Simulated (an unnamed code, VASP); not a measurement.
**Hg4S3O: VASP beside the unnamed code**

```
O Hg S
1.0
     5.75436    0.00000    0.00000
     0.00000    5.75436    0.00000
     0.00000    0.00000    5.75436
O Hg S
1 4 3
Direct
  0.00000 0.00000 0.00000
  0.76743 0.76743 0.76743
  0.23257 0.23257 0.76743
  0.23257 0.76743 0.23257
  0.76743 0.23257 0.23257
  0.50000 0.50000 0.00000
  0.50000 0.00000 0.50000
  0.00000 0.50000 0.50000
```

Alike in both runs: task single point; functional PBE; k mesh 4 × 4 × 4; occupations fermi-dirac, width 0.02 eV; no spin polarisation.

|  | VASP | unnamed code |
| --- | --- | --- |
| version | VASP 6.6.1 | unnamed code |
| potentials or method | VASP PAW PBE potentials, release 64 (O, Hg, S) | plane waves, PAW |
| plane-wave cutoff (eV) | 520 | 420 |
| valence electrons in the cell | 72 | 104 |

|  | VASP | unnamed code | unnamed code less VASP |
| --- | --- | --- | --- |
| pressure (GPa) | 2.2 | 1.8 | -0.37 |
| rms of the force components (eV/Å) | 0.006 | 0.002 | -0.0041 |

The functional is the same, so the differences come from potentials, cutoffs and numerics. VASP's potentials hold 72 valence electrons a cell and the unnamed code's 104, so a difference there can come from the potentials and not from the codes.

Neither program's run includes spin-orbit coupling.

How long it took:

- unnamed code: 4.2 s of wall time on 2 threads of an Arm Neoverse V2, started by `dft run input.yaml --threads 2 --pin off --max-ram 3686MiB --backend cpu --events-out ev --progress --plain --runs-dir out`.

Each time is that of a single run on a shared host, so it is rough. A time includes anything else that the run computed. The unnamed code was a development build.
